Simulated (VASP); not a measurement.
# Si (P1) in VASP: single point with r2SCAN

Aim: the single point of Si with r2SCAN.

Everything below comes from runs of VASP 6.6.1. Logs are shortened: lines on timing, memory, paths and dates and some standing lists are left out, and cuts for length are marked.

## (1) The cell of the first run

The typed cell holds 8 atoms: a = 5.757 Å, b = 5.757 Å, c = 5.757 Å, α = 109.47°, β = 109.47°, γ = 109.47°.

## (2) Single point, r2SCAN (atoms displaced along a vibrational mode)

POSCAR

```
Si
1.0
   -3.3236145463      3.3236145463      3.3236145463
    3.3236145463     -3.3236145463      3.3236145463
    3.3236145463      3.3236145463     -3.3236145463
Si
8
Direct
    0.2026967597      0.1994875524      0.2046088590
    0.4998550578      0.0050853611      0.2997165687
    0.3006573898      0.5000000000      0.0020570415
   -0.0032092073      0.2954270865      0.4936175309
    0.7998974563      0.7966882490      0.8018095556
    0.4998550578      0.0050853611      0.7025158721
    0.7034566932      0.5000000000      0.0020570415
   -0.0032092073      0.6982263899      0.4936175309
```

INCAR.step1

```
SYSTEM = Si
ALGO = Normal
EDIFF = 1E-4
ENCUT = 520
GGA = PE
ISMEAR = 0
KPAR = 4
LASPH = .TRUE.
LCHARG = .FALSE.
LREAL = .FALSE.
LWAVE = .TRUE.
NBANDS = 26
NELM = 60
PREC = Accurate
SIGMA = 0.15
```

INCAR.step2

```
SYSTEM = Si
ALGO = Normal
EDIFF = 1E-6
ENCUT = 520
ISIF = 2
ISMEAR = 0
ISTART = 1
KPAR = 4
LASPH = .TRUE.
LCHARG = .TRUE.
LMIXTAU = .TRUE.
LREAL = .FALSE.
LVHAR = .TRUE.
LWAVE = .FALSE.
METAGGA = R2SCAN
NBANDS = 26
NELM = 60
PREC = Accurate
SIGMA = 0.15
```

KPOINTS

```
k-points
0
G
  8 8 8
  0 0 0
```

Potentials or basis: VASP PAW PBE potentials, release 64 (Si).

Launch:

```
> cat potpaw_PBE.64/Si/POTCAR > POTCAR
> cp INCAR.step1 INCAR
> mpirun -np 4 vasp_std > vasp.out
> cp INCAR.step2 INCAR
> mpirun -np 4 vasp_std > vasp.out
```

OUTCAR:

```text
SYSTEM = Si
   EDIFF = 1E-6
   ENCUT = 520
   ISIF = 2
   ISMEAR = 0
   ISTART = 1
   LASPH = .TRUE.
   LREAL = .FALSE.
   METAGGA = R2SCAN
   NELM = 60
   PREC = Accurate

 ion  position               nearest neighbor table
   1  0.203  0.199  0.205-   5 2.32   2 2.35   4 2.37   3 2.41
   2  0.500  0.005  0.300-   6 2.32   1 2.35   4 2.38   3 2.42
   3  0.301  0.500  0.002-   7 2.32   1 2.41   2 2.42   4 2.43
   4  0.997  0.295  0.494-   8 2.32   1 2.37   2 2.38   3 2.43
   5  0.800  0.797  0.802-   1 2.32   7 2.38   8 2.42   6 2.44
   6  0.500  0.005  0.703-   2 2.32   7 2.37   8 2.41   5 2.44
   7  0.703  0.500  0.002-   3 2.32   8 2.35   6 2.37   5 2.38
   8  0.997  0.698  0.494-   4 2.32   7 2.35   6 2.41   5 2.42

  LATTYP: Found a body centered cubic cell.
 ALAT       =     6.6472290926

  Lattice vectors:

 A1 = (  -3.3236145463,   3.3236145463,   3.3236145463)
 A2 = (   3.3236145463,  -3.3236145463,   3.3236145463)
 A3 = (   3.3236145463,   3.3236145463,  -3.3236145463)

Analysis of symmetry for initial positions (statically):
=====================================================================
 Subroutine PRICEL returns:
 Original cell was already a primitive cell.

 Routine SETGRP: Setting up the symmetry group for a
 body centered cubic supercell.

 Subroutine GETGRP returns: Found  1 space group operations
 (whereof  1 operations were pure point group operations)
 out of a pool of 48 trial point group operations.

The static configuration has the point symmetry C_1 .

Analysis of symmetry for dynamics (positions and initial velocities):
=====================================================================
 Subroutine PRICEL returns:
 Original cell was already a primitive cell.

 Routine SETGRP: Setting up the symmetry group for a
 body centered cubic supercell.

 Subroutine GETGRP returns: Found  1 space group operations
 (whereof  1 operations were pure point group operations)
 out of a pool of 48 trial point group operations.

The dynamic configuration has the point symmetry C_1 .

 Subroutine INISYM returns: Found  1 space group operations
 (whereof  1 operations are pure point group operations),
 and found     1 'primitive' translations

----------------------------------------------------------------------------------------

                                     Primitive cell

  volume of cell :     146.8561

  direct lattice vectors                    reciprocal lattice vectors
    -3.323614546  3.323614546  3.323614546     0.000000000  0.150438624  0.150438624
     3.323614546 -3.323614546  3.323614546     0.150438624  0.000000000  0.150438624
     3.323614546  3.323614546 -3.323614546     0.150438624  0.150438624  0.000000000

  length of vectors
     5.756669259  5.756669259  5.756669259     0.212752343  0.212752343  0.212752343

  position of ions in fractional coordinates (direct lattice)
     0.202696760  0.199487552  0.204608859
     0.499855058  0.005085361  0.299716569
     0.300657390  0.500000000  0.002057042
     0.996790793  0.295427086  0.493617531
     0.799897456  0.796688249  0.801809556
     0.499855058  0.005085361  0.702515872
     0.703456693  0.500000000  0.002057042
     0.996790793  0.698226390  0.493617531

  ion indices of the primitive-cell ions
   primitive index   ion index
                 1           1
                 2           2
                 3           3
                 4           4
                 5           5
                 6           6
                 7           7
                 8           8

----------------------------------------------------------------------------------------

 KPOINTS: k-points

Automatic generation of k-mesh.
 Grid dimensions read from file:
 generate k-points for:    8    8    8

 Generating k-lattice:

  Cartesian coordinates                     Fractional coordinates (reciprocal lattice)
     0.000000000  0.018804828  0.018804828     0.125000000  0.000000000  0.000000000
     0.018804828  0.000000000  0.018804828     0.000000000  0.125000000  0.000000000
     0.018804828  0.018804828  0.000000000     0.000000000  0.000000000  0.125000000

  Length of vectors
     0.026594043  0.026594043  0.026594043

  Shift w.r.t. Gamma in fractional coordinates (k-lattice)
     0.000000000  0.000000000  0.000000000

 Subroutine IBZKPT returns following result:
 ===========================================

 Found    260 irreducible k-points:

 Following reciprocal coordinates:
            Coordinates               Weight
  0.000000  0.000000  0.000000      1.000000
  0.125000  0.000000  0.000000      2.000000
  0.000000  0.125000  0.000000      2.000000
  0.000000  0.000000  0.125000      2.000000
  0.125000  0.000000 -0.125000      2.000000
  0.125000 -0.125000  0.000000      2.000000
[... 16 lines left out ...]
  0.500000  0.000000  0.500000      1.000000
  0.500000  0.500000  0.000000      1.000000
 [... further k-points ...]
   k-points           NKPTS =    260   k-points in BZ     NKDIM =    260   number of bands    NBANDS=     26
   number of dos      NEDOS =    301   number of ions     NIONS =      8
   total plane-waves  NPLWV = 110592
   dimension x,y,z NGX =    48 NGY =   48 NGZ =   48
   dimension x,y,z NGXF=    96 NGYF=   96 NGZF=   96
   ions per type =               8
   NGX,Y,Z   is equivalent  to a cutoff of  13.86, 13.86, 13.86 a.u.
   NGXF,Y,Z  is equivalent  to a cutoff of  27.72, 27.72, 27.72 a.u.
 SYSTEM =  Si
   PREC   = accura    normal or accurate (medium, high low for compatibility)
   ISTART =      1    job   : 0-new  1-cont  2-samecut
   ICHARG =      0    charge: 1-file 2-atom 10-const
   ISPIN  =      1    spin polarized calculation?
   LNONCOLLINEAR =      F non collinear calculations
   LSORBIT =      F    spin-orbit coupling
   LASPH  =      T    aspherical Exc in radial PAW
   ENCUT  =  520.0 eV  38.22 Ry    6.18 a.u.  10.70 10.70 10.70*2*pi/ulx,y,z
   NELM   =     60;   NELMIN=  2; NELMDL=  0     # of ELM steps
   EDIFF  = 0.1E-05   stopping-criterion for ELM
   LREAL  =      F    real-space projection
   EDIFFG = 0.1E-04   stopping-criterion for IOM
   NSW    =      0    number of steps for IOM
   IBRION =     -1    ionic relax: 0-MD 1-quasi-New 2-CG
   NFREE  =      0    steps in history (QN), initial steepest desc. (CG)
   ISIF   =      2    stress and relaxation
   ISYM   =      2    0-nonsym 1-usesym 2-fastsym
   POTIM  = 0.5000    time-step for ionic-motion
   TEBEG  =    0.0;   TEEND  =   0.0 temperature during run
   PSTRESS=    0.0 pullay stress
   NELECT =      32.0000    total number of electrons
   NUPDOWN=      -1.0000    fix difference up-down
   EMIN   =  10.00;   EMAX   =-10.00  energy-range for DOS
   EFERMI =   0.00;   METHOD = LEGACY
   ISMEAR =     0;   SIGMA  =   0.15  broadening in eV -4-tet -1-fermi 0-gaus
   EFERMI_NEDOS =   21; number of points for ismear=-14 and -15
   IALGO  =     38    algorithm
   IMIX   =      4    mixing-type and parameters
     AMIX     =   0.40;   BMIX     =  1.00
     AMIX_MAG =   1.60;   BMIX_MAG =  1.00
  volume/ion in A,a.u.               =      18.36       123.88
  Fermi-wavevector in a.u.,A,eV,Ry     =   0.985131  1.861628 13.204236  0.970484
  Thomas-Fermi vector in A             =   2.116416
   LORBIT       =      0    0 simple, 1 ext, 2 COOP (PROOUT), +10 PAW based schemes
   METAGGA = R2SCAN    functional components
   LHFCALC =     F    Hartree Fock is set to
   AEXX    =    0.0000 exact exchange contribution
   IVDW    =     0    specifies the selected vdW correction
   LEPSILON=     F    determine dielectric tensor
   LRPA    =     F    only Hartree local field effects (RPA)
 non-spin polarized calculation
 Gauss-broadening in eV      SIGMA  =   0.15
  energy-cutoff  :      520.00
  volume of cell :      146.86
 maximum number of plane-waves:      4012
 NGX is ok and might be reduce to    48

 number of electron      32.0000000 magnetization

 Free energy of the ion-electron system (eV)
  ---------------------------------------------------
  ext. energy  EPLUGINS =         0.00000000
  ---------------------------------------------------
  free energy    TOTEN  =       -68.65355381 eV

  energy without entropy =      -68.65000826  energy(sigma->0) =      -68.65178103

 E-fermi :   7.0748     XC(G=0): -10.3738

 val. band max:        6.9448943331   @ k =   0.3750   0.5000   0.5000
 cond. band min:       7.1335439413   @ k =   0.5000   0.5000   0.5000
 fundamental gap:      0.1886496082
 Fermi energy:         7.0747514373

 k-point     1 :       0.0000    0.0000    0.0000
  band No.  band energies     occupation
      1      -6.2542      2.00000
      2      -1.7224      2.00000
      3      -1.3635      2.00000
      4      -1.3600      2.00000
      5      -1.3212      2.00000
      6       0.3176      2.00000
[... 18 lines left out ...]
     25      12.8110      0.00000
     26      13.2975      0.00000

 k-point     2 :       0.1250    0.0000    0.0000
  band No.  band energies     occupation
      1      -6.1541      2.00000
      2      -2.0762      2.00000
      3      -1.7363      2.00000
      4      -1.5862      2.00000
      5      -1.1090      2.00000
      6       0.1709      2.00000
[... 18 lines left out ...]
     25      12.7872      0.00000
     26      12.8964      0.00000

 k-point     3 :       0.0000    0.1250    0.0000
  band No.  band energies     occupation
      1      -6.1542      2.00000
      2      -2.0841      2.00000
      3      -1.7261      2.00000
      4      -1.5796      2.00000
      5      -1.1170      2.00000
      6       0.1672      2.00000
[... 572 lines left out ...]
 k-point    23 :       0.5000    0.0000    0.5000
  band No.  band energies     occupation
      1      -4.7306      2.00000
      2      -4.6444      2.00000
      3      -2.4223      2.00000
      4      -2.3205      2.00000
      5      -0.6309      2.00000
      6      -0.5742      2.00000
[... 18 lines left out ...]
     25      11.9504      0.00000
     26      12.0241      0.00000

 k-point    24 :       0.5000    0.5000    0.0000
  band No.  band energies     occupation
      1      -4.7575      2.00000
      2      -4.6142      2.00000
      3      -2.4577      2.00000
      4      -2.2886      2.00000
      5      -0.6480      2.00000
      6      -0.5532      2.00000
[... 18 lines left out ...]
     25      11.9249      0.00000
     26      12.0469      0.00000

 [... further k-points ...]

------------------------ aborting loop because EDIFF is reached ----------------------------------------

  FORCE on cell =-STRESS in cart. coord.  units (eV):
  Direction    XX          YY          ZZ          XY          YZ          ZX
  --------------------------------------------------------------------------------------
  -------------------------------------------------------------------------------------
  Total       -0.0913936     -0.0560853     -0.1465213     -0.0028146      0.0079359     -0.0047761
  in kB       -0.9970899     -0.6118816     -1.5985245     -0.0307069      0.0865799     -0.0521067
  external PRESSURE =      -1.0691653 kB  Pullay stress =       0.0000000 kB

 VOLUME and BASIS-vectors are now :
 -----------------------------------------------------------------------------
  energy-cutoff  :      520.00
  volume of cell :      146.86
      direct lattice vectors                 reciprocal lattice vectors
    -3.323614546  3.323614546  3.323614546     0.000000000  0.150438624  0.150438624
     3.323614546 -3.323614546  3.323614546     0.150438624  0.000000000  0.150438624
     3.323614546  3.323614546 -3.323614546     0.150438624  0.150438624  0.000000000

 POSITION                                       TOTAL-FORCE (eV/Angst)
 -----------------------------------------------------------------------------------
      0.66937      0.69071      0.65666         0.005321     -0.363986      0.204062
     -0.64828      2.64057      0.68208        -0.346070      0.245582     -0.203046
      0.66937     -0.65570      2.65424         0.006380     -0.207870     -0.002604
     -0.69047      3.97166      2.65424         0.337883      0.324152      0.000316
      2.65424      2.67557      2.64153        -0.004750     -0.331822      0.208942
      0.69047      3.97932     -0.65666        -0.341438      0.201371     -0.209936
     -0.66937      0.68305      3.99299        -0.006920     -0.239098      0.002351
      0.64828      2.63291      3.99299         0.349594      0.371670     -0.000084
 -----------------------------------------------------------------------------------
    total drift:                                0.000011      0.000031     -0.000031

  FREE ENERGIE OF THE ION-ELECTRON SYSTEM (eV)
  ---------------------------------------------------
  free  energy   TOTEN  =       -68.6535538058 eV

  energy  without entropy=      -68.6500082567  energy(sigma->0) =      -68.65178103
```

It took 17 min on 4 MPI ranks of Oxide Virtual Turin-like, shared host; peak memory 0.8 GiB.

Results:

```yaml
Free_energy: -68.6536 eV
Pressure: -0.1 GPa
Largest_force: 0.510 eV/Å
Band_gap_on_the_k_mesh: zero (filled and empty bands touch)
```

Forces in eV/Å, atoms in the order of the input:
```
Si   0.005 -0.364  0.204
Si  -0.346  0.246 -0.203
Si   0.006 -0.208 -0.003
Si   0.338  0.324  0.000
Si  -0.005 -0.332  0.209
Si  -0.341  0.201 -0.210
Si  -0.007 -0.239  0.002
Si   0.350  0.372  0.000
```

Stress tensor (GPa, compression positive):
```
-0.10  0.00 -0.01
 0.00 -0.06  0.01
-0.01  0.01 -0.16
```

Caveat: the cell differs from its parent crystal (atoms displaced along a vibrational mode); semilocal functionals underestimate gaps, and a narrow one can read as zero; the PAW data sets were made with another functional, which shifts forces and pressure a little.

The gap in the log of VASP goes by the Fermi energy; the results here count the filled bands.